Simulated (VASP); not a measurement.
Write the native input for VASP 6.6.1 that does the following.

| Quantity | Value |
| --- | --- |
| Task | single point |
| Functional | r2SCAN |
| Potentials or basis | VASP PAW PBE potentials, release 64 (W_sv, Se) |
| Cutoff | 520 eV |
| k mesh | 12 × 12 × 2 |
| Occupations | gaussian, width 0.05 eV |
| Spin | no spin polarisation |
| Dipole correction | no |
| Further INCAR settings | ALGO = Normal; EDIFF = 1e-06; NBANDS = 20 |

The system is WSe2, a slab with vacuum.

```
CELL_PARAMETERS angstrom
3.36339 0.00000 0.00000
-1.68170 2.91279 0.00000
0.00000 0.00000 16.21091
ATOMIC_POSITIONS crystal
W 0.00000 0.00000 0.00000
Se 0.33333 0.66667 0.09979
Se 0.33333 0.66667 0.90021
```

This cell differs from its parent crystal: ratio of the length along z to the lengths across it x 0.96, volume and fractional coordinates fixed.

One way to write it, as run:

POSCAR

```
WSe2
1.0
    3.3633944417      0.0000000000      0.0000000000
   -1.6816972209      2.9127850294      0.0000000000
    0.0000000000      0.0000000000     16.2109099311
W Se
1 2
Direct
    0.0000000000      0.0000000000      0.0000000000
    0.3333333333      0.6666666667      0.0997865200
    0.3333333333      0.6666666667      0.9002134800
```

INCAR.step1

```
PREC = Accurate ; ENCUT = 520
ISMEAR = 0 ; SIGMA = 0.05
LREAL = F ; LASPH = T
NELM = 80 ; NBANDS = 20
GGA = PE ; ALGO = Normal
EDIFF = 1E-4 ; LWAVE = T
LCHARG = F
```

INCAR.step2

```
PREC = Accurate ; ENCUT = 520
EDIFF = 1E-6 ; ISMEAR = 0
SIGMA = 0.05 ; LREAL = F
LASPH = T ; NELM = 80
ALGO = Normal ; ISIF = 2
LWAVE = F ; LCHARG = F
METAGGA = R2SCAN ; LMIXTAU = T
NBANDS = 20 ; ISTART = 1
```

KPOINTS

```
regular mesh
0
Gamma
  12 12 2
```

Potentials or basis: VASP PAW PBE potentials, release 64 (W_sv, Se).

Launch:

```console
$ cat potpaw_PBE.64/W_sv/POTCAR potpaw_PBE.64/Se/POTCAR > POTCAR
$ cp INCAR.step1 INCAR
$ mpirun -np 1 vasp_std > vasp.out
$ cp INCAR.step2 INCAR
$ mpirun -np 1 vasp_std > vasp.out
```

Results of the run:

```
Largest force          : 0.538 eV/Å
Band gap on the k mesh : 1.39 eV (least direct gap 1.41 eV)
```

Caveat: there is no dipole correction, which matters where the two faces differ; the PAW data sets were made with another functional, which shifts forces and pressure a little; spin-orbit coupling is left out, which moves the levels of the heavy elements.

Run time: 5.3 min on 1 thread of AMD EPYC 9R45 96-Core Processor (Zen 5) (shared host), peak memory 0.37 GiB.
